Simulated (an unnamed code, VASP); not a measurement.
**Na in VASP and in the unnamed code**

The input INCAR:

```
SYSTEM = Na
ALGO = Fast
EDIFF = 1E-6
ENCUT = 520
GGA = PS
ISIF = 2
ISMEAR = 0
LASPH = .True.
LCHARG = .False.
LREAL = .False.
LWAVE = .False.
NBANDS = 14
NELM = 100
PREC = Accurate
SIGMA = 0.15
```

KPOINTS

```
k-points
0
Gamma
  12 12 8
  0 0 0
```

Contents of POSCAR:

```
Na
1.0
    3.7670009976      0.0000000000      0.0000000000
   -1.8835004988      3.2623185600      0.0000000000
    0.0000000000      0.0000000000      6.1540000000
Na
2
Direct
    0.2643639804      0.5287279609      0.1768768281
    0.6666666667      0.3333333333      0.7500000000
```

Input for the unnamed code:

```yaml
crystal:
  lattice:
    - [3.7670009976, 0.0, 0.0]
    - [-1.8835004988, 3.26231856, 0.0]
    - [0.0, 0.0, 6.154]
  atoms:
    - { symbol: Na, position: [0.2643639804, 0.5287279609, 0.1768768281] }
    - { symbol: Na, position: [0.6666666667, 0.3333333333, 0.75] }
basis:
  ecutwfc: 420
kpoints:
  mp_grid: { grid: [12, 12, 8] }
hamiltonian:
  xc: pbesol
scf:
  occupations: { method: gaussian, width: 0.15 }
output:
  forces: true
  stress: true
  eigenvalues: true
```

Alike in both runs: task single point; functional PBEsol; k mesh 12 × 12 × 8; occupations gaussian, width 0.15 eV; no spin polarisation.

```csv
,VASP,unnamed code
version,VASP 6.6.1,unnamed code
potentials or method,"VASP PAW PBE potentials, release 64 (Na_pv)","scalar-relativistic, plane waves, PAW"
plane-wave cutoff (eV),520,420
valence electrons in the cell,14,18
```

The unnamed code gave:

```
gap on the k mesh at the Fermi level (eV)                     : none
pressure (GPa)                                                : 0.1
traceless stress, the component that is largest in VASP (GPa) : -0.57
rms of the force components (eV/Å)                            : 0.193
```

**Question.** Estimate VASP's values.

**Answer.** gap on the k mesh at the Fermi level (eV): none; pressure (GPa): 0.2; traceless stress, the component that is largest in VASP (GPa): -0.58; rms of the force components (eV/Å): 0.193.

VASP's potentials were made for PBE, not for PBEsol. Atom by atom the forces differ by 0.001 eV/Å (rms over components). A gap of «none» marks a metal or a gap that the smearing closes. VASP's potentials hold 14 valence electrons a cell and the unnamed code's 18, so a difference there can come from the potentials and not from the codes.

Run times:

|  | VASP | unnamed code |
| --- | --- | --- |
| wall time | not given | 14 s |
| run on | 1 core | 1 thread |
| processor | Intel Xeon 8259CL | Arm Neoverse V1 |
| launch command | `mpirun -np 1 vasp_std > vasp.out` | `dft run input.yaml --threads 1 --pin off --max-ram 2560MiB --backend cpu --events-out ev --progress --plain --runs-dir out` |

Each run was timed once on a host shared with other jobs, which can slow it. A run may also have computed things that aren't shown. The unnamed code was a development build. These times show the scale of the cost.
